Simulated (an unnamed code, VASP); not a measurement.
One calculation of MgO, two programs

```
Mg O
1.0
     3.49395    0.00000    0.00000
    -1.74698    3.02585    0.00000
     0.00000    0.00000    4.19404
Mg O
2 2
Direct
  0.66667 0.33333 0.75000
  0.33333 0.66667 0.25000
  0.66667 0.33333 0.25000
  0.33333 0.66667 0.75000
```

Alike in both runs: task electric field gradients; functional PBEsol; k mesh 6 × 6 × 6; no spin polarisation.

|  | VASP | unnamed code |
| --- | --- | --- |
| version | VASP 6.6.1 | unnamed code |
| potentials or method | VASP PAW PBE potentials, release 64 (Mg, O) | scalar-relativistic, plane waves, PAW |
| plane-wave cutoff (eV) | 520 | 420 |
| occupations | gaussian, width 0.01 eV | fixed |
| valence electrons in the cell | 16 | 32 |

The unnamed code gave:

```
gap on the k mesh at the Fermi level (eV)                     : 3.27
least direct gap on the mesh (eV)                             : 3.27
pressure (GPa)                                                : 0.0
traceless stress, the component that is largest in VASP (GPa) : 0.00
size of Vzz on the site where it differs most (V/Å²)          : 1.1
```

Q: Estimate VASP's values.

A: gap on the k mesh at the Fermi level (eV): 3.27; least direct gap on the mesh (eV): 3.27; pressure (GPa): -0.3; traceless stress, the component that is largest in VASP (GPa): -0.06; size of Vzz on the site where it differs most (V/Å²): 0.3.

VASP's potentials were made for PBE, not for PBEsol. VASP's potentials hold 16 valence electrons a cell and the unnamed code's 32, so a difference there can come from the potentials and not from the codes.

Time and hardware:

- unnamed code: 1.5 s of wall time on 1 thread of an Arm Neoverse V1, started by `dft run input.yaml --threads 1 --pin off --max-ram 3072MiB --backend cpu --events-out ev --progress --plain --runs-dir out`.

Each run was timed once on a host shared with other jobs, which can slow it. A time includes anything else that the run computed. The unnamed code was a development build. These times show the scale of the cost.
